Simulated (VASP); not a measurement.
# AlN in VASP: single point with r2SCANh

Aim: the single point of AlN with r2SCANh.

All numbers are computed with VASP 6.6.1; they aren't measurements. Logs are shortened: lines on timing, memory, paths and dates and some standing lists are left out, and cuts for length are marked.

### 1 The cell of the first run

The typed cell holds 4 atoms: a = 3.130 Å, b = 3.130 Å, c = 5.017 Å, α = 90.00°, β = 90.00°, γ = 120.00°.

### 2 Single point, r2SCANh

Contents of POSCAR:

```
AlN
1.0
    3.1297569564      0.0000000289      0.0000000000
   -1.5648785032      2.7104490175      0.0000000000
    0.0000000000      0.0000000000      5.0174032965
Al N
2 2
Direct
    0.6671048052      0.3329323772      0.5000247805
    0.3329323765      0.6671048052      1.0000247803
    0.6639230872      0.3360397293      0.8799752191
    0.3360397286      0.6639230872      0.3799752193
```

Contents of INCAR.step1:

```
SYSTEM = AlN
  ALGO = Normal
  EDIFF = 1E-5
  ENCUT = 580
  GGA = PE
  GGA_COMPAT = .FALSE.
  ISIF = 2
  ISMEAR = -1
  KPAR = 4
  LASPH = .TRUE.
  LCHARG = .FALSE.
  LREAL = .FALSE.
  LWAVE = .TRUE.
  NBANDS = 16
  NELM = 120
  PREC = Accurate
  SIGMA = 0.01
```

Contents of INCAR.step2:

```
SYSTEM = AlN
  AEXX = 0.1
  ALGO = Normal
  EDIFF = 1E-6
  ENCUT = 580
  GGA_COMPAT = .FALSE.
  ISIF = 2
  ISMEAR = -1
  ISTART = 1
  KPAR = 4
  LASPH = .TRUE.
  LCHARG = .FALSE.
  LHFCALC = .TRUE.
  LMIXTAU = .TRUE.
  LREAL = .FALSE.
  LWAVE = .FALSE.
  METAGGA = R2SCAN
  NBANDS = 16
  NELM = 120
  PREC = Accurate
  PRECFOCK = Normal
  SIGMA = 0.01
```

Contents of KPOINTS:

```
k-points
0
G
  8 8 4
  0 0 0
```

Potentials or basis: VASP PAW PBE potentials, release 64 (Al, N).

The run is started by

```
$ cat potpaw_PBE.64/Al/POTCAR potpaw_PBE.64/N/POTCAR > POTCAR
$ cp INCAR.step1 INCAR
$ mpirun -np 4 vasp_std > vasp.out
$ cp INCAR.step2 INCAR
$ mpirun -np 4 vasp_std > vasp.out
```

OUTCAR:

```text
SYSTEM = AlN
   AEXX = 0.1
   EDIFF = 1E-6
   ENCUT = 580
   ISIF = 2
   ISMEAR = -1
   ISTART = 1
   LASPH = .TRUE.
   LHFCALC = .TRUE.
   LREAL = .FALSE.
   METAGGA = R2SCAN
   NELM = 120
   PREC = Accurate
   PRECFOCK = Normal

 ion  position               nearest neighbor table
   1  0.667  0.333  0.500-   4 1.89   3 1.91   4 1.91   4 1.91   2 3.09   2 3.09   2 3.09   2 3.09
                             2 3.09   2 3.09
   2  0.333  0.667  0.000-   3 1.89   4 1.91   3 1.91   3 1.91   1 3.09   1 3.09   1 3.09   1 3.09
                             1 3.09   1 3.09
   3  0.664  0.336  0.880-   2 1.89   1 1.91   2 1.91   2 1.91
   4  0.336  0.664  0.380-   1 1.89   2 1.91   1 1.91   1 1.91

  LATTYP: Found a hexagonal cell.
 ALAT       =     3.1297569564
 C/A-ratio  =     1.6031287306

  Lattice vectors:

 A1 = (   3.1297569564,   0.0000000289,   0.0000000000)
 A2 = (  -1.5648785032,   2.7104490175,   0.0000000000)
 A3 = (   0.0000000000,   0.0000000000,   5.0174032965)

Analysis of symmetry for initial positions (statically):
=====================================================================
 Subroutine PRICEL returns:
 Original cell was already a primitive cell.

 Routine SETGRP: Setting up the symmetry group for a
 hexagonal supercell.

 Subroutine GETGRP returns: Found  2 space group operations
 (whereof  1 operations were pure point group operations)
 out of a pool of 24 trial point group operations.

The static configuration has the point symmetry C_1 .
 The point group associated with its full space group is C_1h.

Analysis of symmetry for dynamics (positions and initial velocities):
=====================================================================
 Subroutine PRICEL returns:
 Original cell was already a primitive cell.

 Routine SETGRP: Setting up the symmetry group for a
 hexagonal supercell.

 Subroutine GETGRP returns: Found  2 space group operations
 (whereof  1 operations were pure point group operations)
 out of a pool of 24 trial point group operations.

The dynamic configuration has the point symmetry C_1 .
 The point group associated with its full space group is C_1h.

 Subroutine INISYM returns: Found  2 space group operations
 (whereof  1 operations are pure point group operations),
 and found     1 'primitive' translations

----------------------------------------------------------------------------------------

                                     Primitive cell

  volume of cell :      42.5629

  direct lattice vectors                    reciprocal lattice vectors
     3.129756956  0.000000029  0.000000000     0.319513626  0.184471282  0.000000000
    -1.564878503  2.710449017  0.000000000    -0.000000003  0.368942558  0.000000000
     0.000000000  0.000000000  5.017403297     0.000000000  0.000000000  0.199306283

  length of vectors
     3.129756956  3.129756956  5.017403297     0.368942558  0.368942558  0.199306283

  position of ions in fractional coordinates (direct lattice)
     0.667104805  0.332932377  0.500024780
     0.332932376  0.667104805  0.000024780
     0.663923087  0.336039729  0.879975219
     0.336039729  0.663923087  0.379975219

  ion indices of the primitive-cell ions
   primitive index   ion index
                 1           1
                 2           2
                 3           3
                 4           4

----------------------------------------------------------------------------------------

 KPOINTS: k-points

Automatic generation of k-mesh.
 Grid dimensions read from file:
 generate k-points for:    8    8    4

 Generating k-lattice:

  Cartesian coordinates                     Fractional coordinates (reciprocal lattice)
     0.039939203  0.023058910  0.000000000     0.125000000  0.000000000  0.000000000
    -0.000000000  0.046117820  0.000000000    -0.000000000  0.125000000  0.000000000
     0.000000000  0.000000000  0.049826571     0.000000000  0.000000000  0.250000000

  Length of vectors
     0.046117820  0.046117820  0.049826571

  Shift w.r.t. Gamma in fractional coordinates (k-lattice)
     0.000000000  0.000000000  0.000000000

 Subroutine IBZKPT returns following result:
 ===========================================

 Found     78 irreducible k-points:

 Following reciprocal coordinates:
            Coordinates               Weight
  0.000000  0.000000  0.000000      1.000000
  0.125000 -0.000000  0.000000      4.000000
 -0.125000  0.125000  0.000000      2.000000
  0.250000 -0.000000  0.000000      4.000000
 -0.250000  0.250000  0.000000      2.000000
  0.375000 -0.000000  0.000000      4.000000
[... 16 lines left out ...]
  0.125000 -0.000000  0.250000      4.000000
 -0.125000  0.125000  0.250000      4.000000
 [... further k-points ...]
   k-points           NKPTS =     78   k-points in BZ     NKDIM =    256   number of bands    NBANDS=     16
   number of dos      NEDOS =    301   number of ions     NIONS =      4
   total plane-waves  NPLWV =  31360
   dimension x,y,z NGX =    28 NGY =   28 NGZ =   40
   dimension x,y,z NGXF=    56 NGYF=   56 NGZF=   80
   ions per type =               2   2
   NGX,Y,Z   is equivalent  to a cutoff of  14.87, 14.87, 13.25 a.u.
   NGXF,Y,Z  is equivalent  to a cutoff of  29.75, 29.75, 26.51 a.u.
 SYSTEM =  AlN
   PREC   = accura    normal or accurate (medium, high low for compatibility)
   ISTART =      1    job   : 0-new  1-cont  2-samecut
   ICHARG =      0    charge: 1-file 2-atom 10-const
   ISPIN  =      1    spin polarized calculation?
   LNONCOLLINEAR =      F non collinear calculations
   LSORBIT =      F    spin-orbit coupling
   LASPH  =      T    aspherical Exc in radial PAW
   ENCUT  =  580.0 eV  42.63 Ry    6.53 a.u.   6.15  6.15  9.85*2*pi/ulx,y,z
   NELM   =    120;   NELMIN=  2; NELMDL=  0     # of ELM steps
   EDIFF  = 0.1E-05   stopping-criterion for ELM
   LREAL  =      F    real-space projection
   EDIFFG = 0.1E-04   stopping-criterion for IOM
   NSW    =      0    number of steps for IOM
   IBRION =     -1    ionic relax: 0-MD 1-quasi-New 2-CG
   NFREE  =      0    steps in history (QN), initial steepest desc. (CG)
   ISIF   =      2    stress and relaxation
   ISYM   =      3    0-nonsym 1-usesym 2-fastsym
   POTIM  = 0.5000    time-step for ionic-motion
   TEBEG  =    0.0;   TEEND  =   0.0 temperature during run
   PSTRESS=    0.0 pullay stress
   NELECT =      16.0000    total number of electrons
   NUPDOWN=      -1.0000    fix difference up-down
   EMIN   =  10.00;   EMAX   =-10.00  energy-range for DOS
   EFERMI =   0.00;   METHOD = LEGACY
   ISMEAR =    -1;   SIGMA  =   0.01  broadening in eV -4-tet -1-fermi 0-gaus
   EFERMI_NEDOS =   21; number of points for ismear=-14 and -15
   IALGO  =     38    algorithm
   IMIX   =      1    mixing-type and parameters
     AMIX     =   0.40;   BMIX     =  1.00
     AMIX_MAG =   1.60;   BMIX_MAG =  1.00
  volume/ion in A,a.u.               =      10.64        71.81
  Fermi-wavevector in a.u.,A,eV,Ry     =   1.181511  2.232733 18.993310  1.395969
  Thomas-Fermi vector in A             =   2.317783
   LORBIT       =      0    0 simple, 1 ext, 2 COOP (PROOUT), +10 PAW based schemes
   METAGGA = R2SCAN    functional components
   LHFCALC =     T    Hartree Fock is set to
   PRECFOCK=normal    Normal, Fast or Accurate (Low or Medium for compatibility)
   ENCUT4O =  -1.0   cutoff for four orbital integrals eV
   NKREDX  =     1    reduce k-point grid by
   NKREDY  =     1    reduce k-point grid by
   NKREDZ  =     1    reduce k-point grid by
   AEXX    =    0.1000 exact exchange contribution
   HFSCREEN=    0.0000 screening length (either q_TF or 0.3 A-1)
   HFSCREENC=   0.0000 screening length for correlation (either q_TF or 0.3 A-1)
   ENCUTFOCK=  -1.0 apply spherical cutoff to Coloumb kernel
   IVDW    =     0    specifies the selected vdW correction
   LEPSILON=     F    determine dielectric tensor
   LRPA    =     F    only Hartree local field effects (RPA)
 non-spin polarized calculation
  energy-cutoff  :      580.00
  volume of cell :       42.56
 maximum number of plane-waves:      1387
 NGX is ok and might be reduce to    28

 number of electron      15.9999998 magnetization

 Free energy of the ion-electron system (eV)
  ---------------------------------------------------
  ext. energy  EPLUGINS =         0.00000000
  ---------------------------------------------------
  free energy    TOTEN  =       -40.31429826 eV

  energy without entropy =      -40.31429826  energy(sigma->0) =      -40.31429826

 E-fermi :   5.4316     XC(G=0): -10.3144

 val. band max:        5.2051912586   @ k =   0.0000   0.0000   0.0000
 cond. band min:      10.6650231482   @ k =   0.0000   0.0000   0.0000
 fundamental gap:      5.4598318896
 Fermi energy:         5.4315679315

 k-point     1 :       0.0000    0.0000    0.0000
  band No.  band energies     occupation
      1     -11.1121      2.00000
      2      -8.9988      2.00000
      3      -0.9520      2.00000
      4       4.2996      2.00000
      5       4.3803      2.00000
      6       5.0148      2.00000
[... 8 lines left out ...]
     15      19.9274      0.00000
     16      20.1064      0.00000

 k-point     2 :       0.1250   -0.0000    0.0000
  band No.  band energies     occupation
      1     -10.9131      2.00000
      2      -8.8893      2.00000
      3      -0.7071      2.00000
      4       3.4648      2.00000
      5       4.0733      2.00000
      6       4.1966      2.00000
[... 8 lines left out ...]
     15      19.6993      0.00000
     16      19.9319      0.00000

 k-point     3 :      -0.1250    0.1250    0.0000
  band No.  band energies     occupation
      1     -10.9124      2.00000
      2      -8.8902      2.00000
      3      -0.7060      2.00000
      4       3.4366      2.00000
      5       4.1215      2.00000
      6       4.1670      2.00000
[... 8 lines left out ...]
     15      19.7709      0.00000
     16      19.8964      0.00000

 k-point     4 :       0.2500   -0.0000    0.0000
  band No.  band energies     occupation
      1     -10.3621      2.00000
      2      -8.6321      2.00000
      3      -0.0063      2.00000
      4       1.6780      2.00000
      5       2.7145      2.00000
      6       3.5910      2.00000
[... 8 lines left out ...]
     15      19.0967      0.00000
     16      20.1911      0.00000

 k-point     5 :      -0.2500    0.2500    0.0000
  band No.  band energies     occupation
      1     -10.3582      2.00000
      2      -8.6373      2.00000
      3      -0.0000      2.00000
      4       1.6900      2.00000
      5       2.6586      2.00000
      6       3.6296      2.00000
[... 8 lines left out ...]
     15      18.9335      0.00000
     16      20.2533      0.00000

 k-point     6 :       0.3750   -0.0000    0.0000
  band No.  band energies     occupation
      1      -9.6297      2.00000
      2      -8.4437      2.00000
      3       0.1745      2.00000
      4       1.0083      2.00000
      5       1.4656      2.00000
      6       3.1957      2.00000
[... 8 lines left out ...]
     15      19.2282      0.00000
     16      21.9305      0.00000
[... 267 lines left out ...]
 k-point    21 :       0.3750    0.3750    0.0000
  band No.  band energies     occupation
      1      -8.8166      2.00000
      2      -8.5428      2.00000
      3       0.1778      2.00000
      4       1.2775      2.00000
      5       1.5364      2.00000
      6       2.3922      2.00000
[... 8 lines left out ...]
     15      19.9635      0.00000
     16      21.3537      0.00000

 k-point    22 :       0.0000    0.0000    0.2500
  band No.  band energies     occupation
      1     -10.8734      2.00000
      2      -9.4127      2.00000
      3      -0.1470      2.00000
      4       3.9818      2.00000
      5       4.3996      2.00000
      6       4.4712      2.00000
[... 8 lines left out ...]
     15      19.1616      0.00000
     16      19.2830      0.00000

 k-point    23 :       0.1250   -0.0000    0.2500
  band No.  band energies     occupation
      1     -10.6813      2.00000
      2      -9.2788      2.00000
      3       0.0177      2.00000
      4       3.3850      2.00000
      5       3.7380      2.00000
      6       4.1939      2.00000
[... 8 lines left out ...]
     15      19.3852      0.00000
     16      19.5772      0.00000

 k-point    24 :      -0.1250    0.1250    0.2500
  band No.  band energies     occupation
      1     -10.6807      2.00000
      2      -9.2793      2.00000
      3       0.0163      2.00000
      4       3.3763      2.00000
      5       3.6923      2.00000
      6       4.2387      2.00000
[... 8 lines left out ...]
     15      19.4190      0.00000
     16      19.5121      0.00000

 [... further k-points ...]
[... 5 lines left out ...]
  --------------------------------------------------------------------------------------
  -------------------------------------------------------------------------------------
  Total       -1.5899303     -1.8306253     -1.4082075     -0.2084480     -0.0008503     -0.0004909
  in kB      -59.8491225    -68.9095132    -53.0086028     -7.8465281     -0.0320078     -0.0184796
  external PRESSURE =     -60.5890795 kB  Pullay stress =       0.0000000 kB

 VOLUME and BASIS-vectors are now :
 -----------------------------------------------------------------------------
  energy-cutoff  :      580.00
  volume of cell :       42.56
      direct lattice vectors                 reciprocal lattice vectors
     3.129756956  0.000000029  0.000000000     0.319513626  0.184471282  0.000000000
    -1.564878503  2.710449017  0.000000000    -0.000000003  0.368942558  0.000000000
     0.000000000  0.000000000  5.017403297     0.000000000  0.000000000  0.199306283

 POSITION                                       TOTAL-FORCE (eV/Angst)
 -----------------------------------------------------------------------------------
      1.56688      0.90240      2.50883         0.112716     -0.066943     -0.090780
     -0.00194      1.80815      0.00012        -0.114333      0.064143     -0.090780
      1.55206      0.91082      4.41519         0.188316     -0.106857      0.090780
      0.01276      1.79953      1.90649        -0.186699      0.109658      0.090780
 -----------------------------------------------------------------------------------
    total drift:                                0.000000      0.000000     -0.021887

  FREE ENERGIE OF THE ION-ELECTRON SYSTEM (eV)
  ---------------------------------------------------
  free  energy   TOTEN  =       -40.3142982634 eV

  energy  without entropy=      -40.3142982634  energy(sigma->0) =      -40.31429826
```

Wall time 79 min (4 MPI ranks of Intel Xeon Platinum 8488C (Sapphire Rapids), shared host); peak memory 0.25 GiB.

Results:

* Free energy: -40.3143 eV
* Pressure: -6.1 GPa
* Largest force: 0.235 eV/Å
* Band gap on the k mesh: 5.46 eV

Forces in eV/Å, atoms in the order of the input:
```
Al   0.113 -0.067 -0.091
Al  -0.114  0.064 -0.091
N    0.188 -0.107  0.091
N   -0.187  0.110  0.091
```

Levels at points of the mesh, in eV from the valence-band top:
| k point | band 4 | band 5 | band 6 | band 7 | band 8 | band 9 | band 10 | band 11 | band 12 | band 13 |
| --- | --- | --- | --- | --- | --- | --- | --- | --- | --- | --- |
| (0.00, 0.00, 0.00) | -0.91 | -0.82 | -0.19 | -0.17 | 0.00 | 5.46 | 8.12 | 12.32 | 12.69 | 12.78 |
| (0.50, 0.00, 0.00) | -4.25 | -3.46 | -2.16 | -1.74 | -0.70 | 7.10 | 7.26 | 9.65 | 12.01 | 12.43 |
| (0.50, 0.50, 0.00) | -4.34 | -3.39 | -2.12 | -1.86 | -0.67 | 7.20 | 7.27 | 9.71 | 11.97 | 12.43 |
| (0.00, 0.00, 0.50) | -3.43 | -0.56 | -0.56 | -0.51 | -0.51 | 7.84 | 7.84 | 11.98 | 11.98 | 13.02 |
| (0.50, 0.00, 0.50) | -5.73 | -1.51 | -1.51 | -1.42 | -1.42 | 6.69 | 6.69 | 10.82 | 10.82 | 13.63 |
| (0.50, 0.50, 0.50) | -5.76 | -1.47 | -1.47 | -1.38 | -1.38 | 6.63 | 6.63 | 10.85 | 10.85 | 13.59 |

Caveat: the cell stands under tension; the PAW data sets were made with another functional, which shifts forces and pressure a little.
